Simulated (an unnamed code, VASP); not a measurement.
## Si3Sb2Te: VASP beside the unnamed code

Contents of INCAR:

```
SYSTEM = Si3Sb2Te
  ALGO = Normal
  EDIFF = 1E-7
  EDIFFG = -0.08
  ENCUT = 500
  GGA = PE
  GGA_COMPAT = .False.
  IBRION = 2
  ISIF = 3
  ISMEAR = 0
  LASPH = .True.
  LCHARG = .False.
  LREAL = .False.
  LWAVE = .False.
  NELM = 120
  NELMIN = 4
  NSW = 36
  PREC = Accurate
  SIGMA = 0.2
```

The input KPOINTS:

```
k-points
0
Gamma
  3 3 3
  0 0 0
```

File POSCAR:

```
Si3Sb2Te
1.0
    5.1680463300      0.0000000000      0.0000000000
    0.0000000000      5.1680463300      0.0000000000
    0.0000000000      0.0000000000      5.6071444700
Si Sb Te
3 2 1
Direct
    0.0000000000      0.0000000000      0.5000000000
    0.5000000000      0.5000000000      0.1582265700
    0.5000000000      0.5000000000      0.8417734300
    0.0000000000      0.5000000000      0.5000000000
    0.5000000000      0.0000000000      0.5000000000
    0.5000000000      0.5000000000      0.5000000000
```

Input for the unnamed code:

```yaml
crystal:
  lattice:
    - [5.16804633, 0.0, 0.0]
    - [0.0, 5.16804633, 0.0]
    - [0.0, 0.0, 5.60714447]
  atoms:
    - { symbol: Si, position: [0.0, 0.0, 0.5] }
    - { symbol: Si, position: [0.5, 0.5, 0.15822657] }
    - { symbol: Si, position: [0.5, 0.5, 0.84177343] }
    - { symbol: Sb, position: [0.0, 0.5, 0.5] }
    - { symbol: Sb, position: [0.5, 0.0, 0.5] }
    - { symbol: Te, position: [0.5, 0.5, 0.5] }
basis:
  ecutwfc: 420
kpoints:
  mp_grid: { grid: [3, 3, 3] }
hamiltonian:
  xc: pbe
scf:
  occupations: { method: gaussian, width: 0.2 }
  lower_state_search: "off"
output:
  forces: true
  stress: true
  eigenvalues: true
relax:
  adjacent_minimum: "off"
  f_tol: 0.08
  max_steps: 16
  cell: { stress_tol: 0.8 }
```

Alike in both runs: task relaxation of cell and atoms; functional PBE; k mesh 3 × 3 × 3; occupations gaussian, width 0.2 eV; no spin polarisation.

|  | VASP | unnamed code |
| --- | --- | --- |
| version | VASP 6.6.1 | unnamed code |
| potentials or method | VASP PAW PBE potentials, release 64 (Si, Sb, Te), cutoff 500 eV | scalar-relativistic, plane waves, PAW |
| valence electrons in the cell | 28 | 58 |

```csv
,VASP,unnamed code,unnamed code less VASP
"gap on the k mesh at the Fermi level, each at its own relaxed structure (eV)",none,none,-
relaxed volume (Å³/atom),44.78,44.82,+0.045
relaxed cell length with the largest relative difference (Å),7.991,7.972,-0.0193
```

A gap of «none» marks a metal or a gap that the smearing closes. VASP's potentials hold 28 valence electrons a cell and the unnamed code's 58, so a difference there can come from the potentials and not from the codes.

The k mesh is coarse, so the values compare programs but aren't converged. Spin-orbit coupling is off throughout. Noted on VASP's run: the volume moved by over 15 %.

How long it took:

- unnamed code: 59 s of wall time on 1 thread of an Intel Xeon Platinum 8375C (Ice Lake), started by `dft run input.yaml --threads 1 --pin off --max-ram 2560MiB --backend cpu --events-out ev --progress --plain --runs-dir out`.

Each run was timed once on a shared host, so it is rough. The unnamed code's time covers its whole relaxation, of 15 steps. The unnamed code was a development build.
